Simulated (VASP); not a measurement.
Here is a VASP 6.6.1 calculation.

The input INCAR:

```
ALGO     = Normal         # electronic algorithm
EDIFF    = 1E-6           # SCF threshold, eV
ENCUT    = 500            # plane-wave cutoff, eV
GGA      = PE             # functional
GGA_COMPAT= F            
ISIF     = 2              # what is computed and relaxed
ISMEAR   = 0              # smearing method
LASPH    = T              # aspherical terms in the spheres
LCHARG   = F              # write CHGCAR
LREAL    = F              # projectors in reciprocal space
LWAVE    = F              # write WAVECAR
NBANDS   = 16             # bands
NELM     = 120            # most SCF steps
PREC     = Accurate       # precision mode
SIGMA    = 0.1            # smearing width, eV
```

Contents of KPOINTS:

```
k-points
0
Gamma
  16 16 16
```

Contents of POSCAR:

```
TiTe
1.0
    3.4270795066      0.0000000000      0.0000000000
    0.0000000000      3.4270795066      0.0000000000
    0.0000000000      0.0000000000      3.4270795066
Ti Te
1 1
Direct
    0.0000000000      0.0000000000      0.0000000000
    0.5000000000      0.5000000000      0.5000000000
```

Potentials or basis: VASP PAW PBE potentials, release 64 (Ti_sv, Te).

Run with:

```sh
$ cat potpaw_PBE.64/Ti_sv/POTCAR potpaw_PBE.64/Te/POTCAR > POTCAR
$ mpirun -np 1 vasp_std > vasp.out
```

Question: What does it give for the band gap on the k mesh?

Answer: Zero (bands 9 and 10 overlap by 2.56 eV).

Question: Predict the pressure.

Answer: 0.0 GPa.

Caveat: spin-orbit coupling is left out, which moves the levels of the heavy elements.

The PBE single point behind this (2 atoms in its input) took 70 s of wall time on one MPI rank of Intel Xeon 8481C. The host was shared, so the time is rough.
